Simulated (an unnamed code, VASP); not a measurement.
## One calculation of GaN, two programs

Contents of POSCAR:

```
GaN
1.0
    2.2535006075     -2.2535006075      0.0000000000
    2.2535006075      0.0000000000     -2.2535006075
   11.6429362387      7.6995355256      7.6995355256
Ga N
6 6
Direct
    0.6302298600      0.6302298600      0.0624666667
   -0.5225201400     -0.5225201400      0.8958000000
    0.1996798600      0.1996798600      0.2291333333
    0.3385798600      0.3385798600      0.5624666667
   -0.2308701400     -0.2308701400      0.3958000000
   -0.0919701400     -0.0919701400      0.7291333333
    0.4114923600      0.4114923600      0.4374666667
    0.8420423600      0.8420423600      0.2708000000
   -0.0190576400     -0.0190576400      0.6041333333
    0.1198423600      0.1198423600      0.9374666667
   -0.4496076400     -0.4496076400      0.7708000000
    0.2725923600      0.2725923600      0.1041333333
```

INCAR.step1

```
SYSTEM = GaN
PREC = Accurate
ENCUT = 520
ISMEAR = 0
SIGMA = 0.05
LREAL = .False.
LASPH = .True.
NELM = 60
NBANDS = 66
GGA = PE
ALGO = Normal
EDIFF = 1E-4
LWAVE = .True.
LCHARG = .False.
```

File INCAR.step2:

```
SYSTEM = GaN
PREC = Accurate
ENCUT = 520
EDIFF = 1E-7
ISMEAR = 0
SIGMA = 0.05
LREAL = .False.
LASPH = .True.
NELM = 60
ALGO = Normal
ISIF = 2
LWAVE = .False.
LCHARG = .False.
METAGGA = R2SCAN
LMIXTAU = .True.
NBANDS = 66
ISTART = 1
```

The input KPOINTS:

```
Automatic mesh
0
Gamma
  10 10 2
  0 0 0
```

Input for the unnamed code:

```yaml
crystal:
  lattice:
    - [2.2535006075, -2.2535006075, 0.0]
    - [2.2535006075, 0.0, -2.2535006075]
    - [11.6429362387, 7.6995355256, 7.6995355256]
  atoms:
    - { symbol: Ga, position: [0.63022986, 0.63022986, 0.0624666667] }
    - { symbol: Ga, position: [-0.52252014, -0.52252014, 0.8958] }
    - { symbol: Ga, position: [0.19967986, 0.19967986, 0.2291333333] }
    - { symbol: Ga, position: [0.33857986, 0.33857986, 0.5624666667] }
    - { symbol: Ga, position: [-0.23087014, -0.23087014, 0.3958] }
    - { symbol: Ga, position: [-0.09197014, -0.09197014, 0.7291333333] }
    - { symbol: "N", position: [0.41149236, 0.41149236, 0.4374666667] }
    - { symbol: "N", position: [0.84204236, 0.84204236, 0.2708] }
    - { symbol: "N", position: [-0.01905764, -0.01905764, 0.6041333333] }
    - { symbol: "N", position: [0.11984236, 0.11984236, 0.9374666667] }
    - { symbol: "N", position: [-0.44960764, -0.44960764, 0.7708] }
    - { symbol: "N", position: [0.27259236, 0.27259236, 0.1041333333] }
basis:
  ecutwfc: 500
kpoints:
  mp_grid: { grid: [10, 10, 2] }
hamiltonian:
  xc: r2scan
scf:
  occupations: { method: gaussian, width: 0.05 }
output:
  forces: true
  stress: true
  eigenvalues: true
  write_density: true
  write_potential: true
  elf: true
  volumetric_format: npy
```

Alike in both runs: task single point; functional r2SCAN; k mesh 10 × 10 × 2; occupations gaussian, width 0.05 eV; no spin polarisation.

```csv
,VASP,unnamed code
version,VASP 6.6.1,unnamed code
potentials or method,"VASP PAW PBE potentials, release 64 (Ga_d, N), cutoff 520 eV","scalar-relativistic, plane waves, PAW"
valence electrons in the cell,108,108
```

VASP gave:

```
gap on the k mesh at the Fermi level (eV)                     : 1.67
least direct gap on the mesh (eV)                             : 1.67
pressure (GPa)                                                : -1.5
traceless stress, the component that is largest in VASP (GPa) : 1.99
rms of the force components (eV/Å)                            : 0.203
```

Task: Estimate the unnamed code's values.

Result: gap on the k mesh at the Fermi level (eV): 1.67; least direct gap on the mesh (eV): 1.67; pressure (GPa): -2.6; traceless stress, the component that is largest in VASP (GPa): 2.04; rms of the force components (eV/Å): 0.197.

VASP's potentials were made for PBE, not for r2SCAN. Atom by atom the forces differ by 0.013 eV/Å (rms over components). The functional is the same, so the differences come from potentials, cutoffs and numerics.

Time and hardware:

|  | unnamed code | VASP |
| --- | --- | --- |
| wall time | 85 s | not given |
| run on | 2 threads | 1 core |
| processor | Arm Neoverse V1 | Intel Xeon 6975P-C (Granite Rapids) |
| launch command | `dft run input.yaml --threads 2 --pin off --max-ram 5120MiB --backend cpu --events-out ev --progress --plain --runs-dir out` | `mpirun -np 1 vasp_std > vasp.out` |

Each run was timed once on a shared host, so it is rough. A time includes anything else that the run computed. The unnamed code was a development build.
